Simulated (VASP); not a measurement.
# MoSe2 in VASP: a series of runs

Runs on MoSe2. Level: PBE+D3(BJ). Tasks: single point.

All numbers are computed with VASP 6.6.1; they aren't measurements. Logs are shortened: lines on timing, memory, paths and dates and some standing lists are left out, and cuts for length are marked.

## 1. The cell of the first run

The cell holds a slab with vacuum, 3 atoms: a = 3.326 Å, b = 3.326 Å, c = 32.683 Å, α = 90.00°, β = 90.00°, γ = 120.00°.

## 2. Single point, PBE+D3(BJ)

The input, INCAR:

```
PREC     = Accurate       # precision mode
ENCUT    = 400            # plane-wave cutoff, eV
EDIFF    = 1E-6           # SCF threshold, eV
ISMEAR   = 0              # smearing method
SIGMA    = 0.02           # smearing width, eV
LREAL    = F              # projectors in reciprocal space
LASPH    = T              # aspherical terms in the spheres
NELM     = 120            # most SCF steps
ALGO     = Normal         # electronic algorithm
ISIF     = 2              # what is computed and relaxed
LWAVE    = F              # write WAVECAR
LCHARG   = F              # write CHGCAR
LDIPOL   = T            
IDIPOL   = 3            
DIPOL    = 0.5 0.5 0.500
GGA      = PE             # functional
IVDW     = 12             # dispersion correction
NBANDS   = 20             # bands
GGA_COMPAT= F            
NELMDL   = -8
```

The input, KPOINTS:

```
regular mesh
0
Gamma
  9 9 1
```

The input, POSCAR:

```
MoSe2
1.0
    3.3260000000      0.0000000000      0.0000000000
   -1.6630000000      2.8804004930      0.0000000000
    0.0000000000      0.0000000000     32.6832869434
Se Mo
2 1
Direct
    0.3333333333      0.6666666667      0.4460772329
    0.3333333333      0.6666666667      0.5538999254
    0.0000000000      0.0000000000      0.4999876001
```

Potentials or basis: VASP PAW PBE potentials, release 64 (Se, Mo_sv).

On the command line:

```console
cat potpaw_PBE.64/Se/POTCAR potpaw_PBE.64/Mo_sv/POTCAR > POTCAR
mpirun -np 1 vasp_std > vasp.out
```

OUTCAR:

```text
PREC = Accurate
   ENCUT = 400
   EDIFF = 1E-6
   ISMEAR = 0
   LREAL = F
   LASPH = T
   NELM = 120
   ISIF = 2
   GGA = PE
   IVDW = 12
   NELMDL = -8
 IVDW          = 12

 ion  position               nearest neighbor table
   1  0.333  0.667  0.446-   3 2.61   3 2.61   3 2.61
   2  0.333  0.667  0.554-   3 2.61   3 2.61   3 2.61
   3  0.000  0.000  0.500-   1 2.61   1 2.61   1 2.61   2 2.61   2 2.61   2 2.61

  LATTYP: Found a hexagonal cell.
 ALAT       =     3.3260000000
 C/A-ratio  =     9.8266046132

  Lattice vectors:

 A1 = (   3.3260000000,   0.0000000000,   0.0000000000)
 A2 = (  -1.6630000000,   2.8804004930,   0.0000000000)
 A3 = (   0.0000000000,   0.0000000000,  32.6832869434)

Analysis of symmetry for initial positions (statically):
=====================================================================
 Subroutine PRICEL returns:
 Original cell was already a primitive cell.

 Routine SETGRP: Setting up the symmetry group for a
 hexagonal supercell.

 Subroutine GETGRP returns: Found 12 space group operations
 (whereof  6 operations were pure point group operations)
 out of a pool of 24 trial point group operations.

The static configuration has the point symmetry C_3v.
 The point group associated with its full space group is D_3h.

Analysis of symmetry for dynamics (positions and initial velocities):
=====================================================================
 Subroutine PRICEL returns:
 Original cell was already a primitive cell.

 Routine SETGRP: Setting up the symmetry group for a
 hexagonal supercell.

 Subroutine GETGRP returns: Found 12 space group operations
 (whereof  6 operations were pure point group operations)
 out of a pool of 24 trial point group operations.

The dynamic configuration has the point symmetry C_3v.
 The point group associated with its full space group is D_3h.

 Subroutine INISYM returns: Found 12 space group operations
 (whereof  6 operations are pure point group operations),
 and found     1 'primitive' translations

----------------------------------------------------------------------------------------

                                     Primitive cell

  volume of cell :     313.1128

  direct lattice vectors                    reciprocal lattice vectors
     3.326000000  0.000000000  0.000000000     0.300661455  0.173586972  0.000000000
    -1.663000000  2.880400493  0.000000000     0.000000000  0.347173944  0.000000000
     0.000000000  0.000000000 32.683286943     0.000000000  0.000000000  0.030596678

  length of vectors
     3.326000000  3.326000000 32.683286943     0.347173944  0.347173944  0.030596678

  position of ions in fractional coordinates (direct lattice)
     0.333333333  0.666666667  0.446077233
     0.333333333  0.666666667  0.553899925
     0.000000000  0.000000000  0.499987600

  ion indices of the primitive-cell ions
   primitive index   ion index
                 1           1
                 2           2
                 3           3

----------------------------------------------------------------------------------------

 KPOINTS: regular mesh

Automatic generation of k-mesh.
 Grid dimensions read from file:
 generate k-points for:    9    9    1

 Generating k-lattice:

  Cartesian coordinates                     Fractional coordinates (reciprocal lattice)
     0.033406828  0.019287441  0.000000000     0.111111111  0.000000000  0.000000000
     0.000000000  0.038574883  0.000000000     0.000000000  0.111111111  0.000000000
     0.000000000  0.000000000  0.030596678     0.000000000  0.000000000  1.000000000

  Length of vectors
     0.038574883  0.038574883  0.030596678

  Shift w.r.t. Gamma in fractional coordinates (k-lattice)
     0.000000000  0.000000000  0.000000000

 Subroutine IBZKPT returns following result:
 ===========================================

 Found     12 irreducible k-points:

 Following reciprocal coordinates:
            Coordinates               Weight
  0.000000  0.000000  0.000000      1.000000
  0.111111 -0.000000  0.000000      6.000000
  0.222222 -0.000000  0.000000      6.000000
  0.333333 -0.000000  0.000000      6.000000
  0.444444 -0.000000  0.000000      6.000000
  0.111111  0.111111  0.000000      6.000000
  0.222222  0.111111  0.000000     12.000000
  0.333333  0.111111  0.000000     12.000000
  0.444444  0.111111  0.000000      6.000000
  0.222222  0.222222  0.000000      6.000000
  0.333333  0.222222  0.000000     12.000000
  0.333333  0.333333  0.000000      2.000000
   k-points           NKPTS =     12   k-points in BZ     NKDIM =     12   number of bands    NBANDS=     20
   number of dos      NEDOS =    301   number of ions     NIONS =      3
   total plane-waves  NPLWV = 124416
   dimension x,y,z NGX =    24 NGY =   24 NGZ =  216
   dimension x,y,z NGXF=    48 NGYF=   48 NGZF=  432
   ions per type =               2   1
   NGX,Y,Z   is equivalent  to a cutoff of  12.00, 12.00, 10.99 a.u.
   NGXF,Y,Z  is equivalent  to a cutoff of  23.99, 23.99, 21.97 a.u.
 SYSTEM =  unknown system
   PREC   = accura    normal or accurate (medium, high low for compatibility)
   ISTART =      0    job   : 0-new  1-cont  2-samecut
   ICHARG =      2    charge: 1-file 2-atom 10-const
   ISPIN  =      1    spin polarized calculation?
   LNONCOLLINEAR =      F non collinear calculations
   LSORBIT =      F    spin-orbit coupling
   LASPH  =      T    aspherical Exc in radial PAW
   ENCUT  =  400.0 eV  29.40 Ry    5.42 a.u.   5.42  5.42 53.30*2*pi/ulx,y,z
   NELM   =    120;   NELMIN=  2; NELMDL= -8     # of ELM steps
   EDIFF  = 0.1E-05   stopping-criterion for ELM
   LREAL  =      F    real-space projection
   EDIFFG = 0.1E-04   stopping-criterion for IOM
   NSW    =      0    number of steps for IOM
   IBRION =     -1    ionic relax: 0-MD 1-quasi-New 2-CG
   NFREE  =      0    steps in history (QN), initial steepest desc. (CG)
   ISIF   =      2    stress and relaxation
   ISYM   =      2    0-nonsym 1-usesym 2-fastsym
   POTIM  = 0.5000    time-step for ionic-motion
   TEBEG  =    0.0;   TEEND  =   0.0 temperature during run
   PSTRESS=    0.0 pullay stress
   NELECT =      26.0000    total number of electrons
   NUPDOWN=      -1.0000    fix difference up-down
   EMIN   =  10.00;   EMAX   =-10.00  energy-range for DOS
   EFERMI =   0.00;   METHOD = LEGACY
   ISMEAR =     0;   SIGMA  =   0.02  broadening in eV -4-tet -1-fermi 0-gaus
   EFERMI_NEDOS =   21; number of points for ismear=-14 and -15
   IALGO  =     38    algorithm
   IMIX   =      4    mixing-type and parameters
     AMIX     =   0.40;   BMIX     =  1.00
     AMIX_MAG =   1.60;   BMIX_MAG =  1.00
  volume/ion in A,a.u.               =     104.37       704.33
  Fermi-wavevector in a.u.,A,eV,Ry     =   0.714221  1.349681  6.940481  0.510111
  Thomas-Fermi vector in A             =   1.802063
   LORBIT       =      0    0 simple, 1 ext, 2 COOP (PROOUT), +10 PAW based schemes
   GGA     = PE    functional components
   LHFCALC =     F    Hartree Fock is set to
   AEXX    =    0.0000 exact exchange contribution
   IVDW    =    12    specifies the selected vdW correction
   LEPSILON=     F    determine dielectric tensor
   LRPA    =     F    only Hartree local field effects (RPA)
 non-spin polarized calculation
 Gauss-broadening in eV      SIGMA  =   0.02
  energy-cutoff  :      400.00
  volume of cell :      313.11
 maximum number of plane-waves:      5807
 NGX is ok and might be reduce to    24
   NGX = 11   NGY = 11   NGZ =107

 dipolmoment           0.000000      0.000000      0.000000 electrons x Angstroem

 number of electron      26.0000004 magnetization

 dipolmoment           0.000000      0.000000     -0.000453 electrons x Angstroem

 Free energy of the ion-electron system (eV)
  ---------------------------------------------------
  ext. energy  EPLUGINS =         0.00000000
  ---------------------------------------------------
  free energy    TOTEN  =       -19.85995860 eV

  energy without entropy =      -19.85995860  energy(sigma->0) =      -19.85995860

 E-fermi :  -2.7770     XC(G=0):  -2.4762

 val. band max:       -3.0007970687   @ k =   0.3333   0.3333   0.0000
 cond. band min:      -1.6364669088   @ k =   0.2222   0.1111   0.0000
 fundamental gap:      1.3643301599
 Fermi energy:        -2.7769558522

 k-point     1 :       0.0000    0.0000    0.0000
  band No.  band energies     occupation
      1     -63.9565      2.00000
      2     -38.0811      2.00000
      3     -37.9044      2.00000
      4     -37.9044      2.00000
      5     -16.9711      2.00000
      6     -16.2024      2.00000
[... 12 lines left out ...]
     19       1.8130      0.00000
     20       2.2101      0.00000

 k-point     2 :       0.1111   -0.0000    0.0000
  band No.  band energies     occupation
      1     -63.9542      2.00000
      2     -38.0759      2.00000
      3     -37.9304      2.00000
      4     -37.9105      2.00000
      5     -16.8138      2.00000
      6     -16.1040      2.00000
[... 12 lines left out ...]
     19       2.0488      0.00000
     20       2.4478      0.00000

 k-point     3 :       0.2222   -0.0000    0.0000
  band No.  band energies     occupation
      1     -63.9483      2.00000
      2     -38.0630      2.00000
      3     -37.9959      2.00000
      4     -37.9258      2.00000
      5     -16.3804      2.00000
      6     -15.8343      2.00000
[... 12 lines left out ...]
     19       2.7039      0.00000
     20       3.1175      0.00000

 k-point     4 :       0.3333   -0.0000    0.0000
  band No.  band energies     occupation
      1     -63.9417      2.00000
      2     -38.0696      2.00000
      3     -38.0484      2.00000
      4     -37.9432      2.00000
      5     -15.8025      2.00000
      6     -15.4813      2.00000
[... 153 lines left out ...]
 k-point    11 :       0.3333    0.2222    0.0000
  band No.  band energies     occupation
      1     -63.9354      2.00000
      2     -38.0908      2.00000
      3     -38.0346      2.00000
      4     -38.0079      2.00000
      5     -15.1628      2.00000
      6     -15.0850      2.00000
[... 12 lines left out ...]
     19       4.5420      0.00000
     20       5.1100      0.00000

 k-point    12 :       0.3333    0.3333    0.0000
  band No.  band energies     occupation
      1     -63.9342      2.00000
      2     -38.0674      2.00000
      3     -38.0471      2.00000
      4     -38.0320      2.00000
      5     -15.0363      2.00000
      6     -15.0024      2.00000
[... 12 lines left out ...]
     19       3.4381      0.00000
     20       5.6778      0.00000

------------------------ aborting loop because EDIFF is reached ----------------------------------------

 vacuum level on the upper side and lower side of the slab       (xc-potential included)        -0.090        -0.082

 Edisp (eV)   -0.99445

 E8    (eV) :    -0.4568

  FORCE on cell =-STRESS in cart. coord.  units (eV):
  Direction    XX          YY          ZZ          XY          YZ          ZX
  --------------------------------------------------------------------------------------
  -------------------------------------------------------------------------------------
  Total      -2.70757    -2.70757    -5.13328     0.00000    -0.00000     0.00000
  in kB     -13.85446   -13.85446   -26.26667     0.00000    -0.00000     0.00000
  external pressure =      -17.99 kB  Pullay stress =        0.00 kB

 VOLUME and BASIS-vectors are now :
 -----------------------------------------------------------------------------
  energy-cutoff  :      400.00
  volume of cell :      313.11
      direct lattice vectors                 reciprocal lattice vectors
     3.326000000  0.000000000  0.000000000     0.300661455  0.173586972  0.000000000
    -1.663000000  2.880400493  0.000000000     0.000000000  0.347173944  0.000000000
     0.000000000  0.000000000 32.683286943     0.000000000  0.000000000  0.030596678

 POSITION                                       TOTAL-FORCE (eV/Angst)
 -----------------------------------------------------------------------------------
     -0.00000      1.92027     14.57927        -0.000000     -0.000000      1.422763
     -0.00000      1.92027     18.10327        -0.000000      0.000000     -1.422763
      0.00000      0.00000     16.34124         0.000000      0.000000     -0.000000
 -----------------------------------------------------------------------------------
    total drift:                                0.000000     -0.000000     -0.049166

  FREE ENERGIE OF THE ION-ELECTRON SYSTEM (eV)
  ---------------------------------------------------
  free  energy   TOTEN  =       -20.8544065825 eV

  energy  without entropy=      -20.8544065825  energy(sigma->0) =      -20.85440658

 vacuum level on the upper side and lower side of the slab         2.172         2.181
```

It took 85 s on 1 thread of Intel Xeon Platinum 8259CL at 2.50GHz (Skylake/Cascade Lake), shared host; peak memory 0.36 GiB.

What came out:

- Free energy: -20.8544 eV
- Largest force: 1.423 eV/Å
- Band gap on the k mesh: 1.36 eV (least direct gap 1.53 eV)
- Dispersion energy per atom: -0.331 eV

Forces on the atoms (eV/Å):
```
Se   0.000  0.000  1.423
Se   0.000  0.000 -1.423
Mo   0.000  0.000  0.000
```

[end of part 1 of 2]
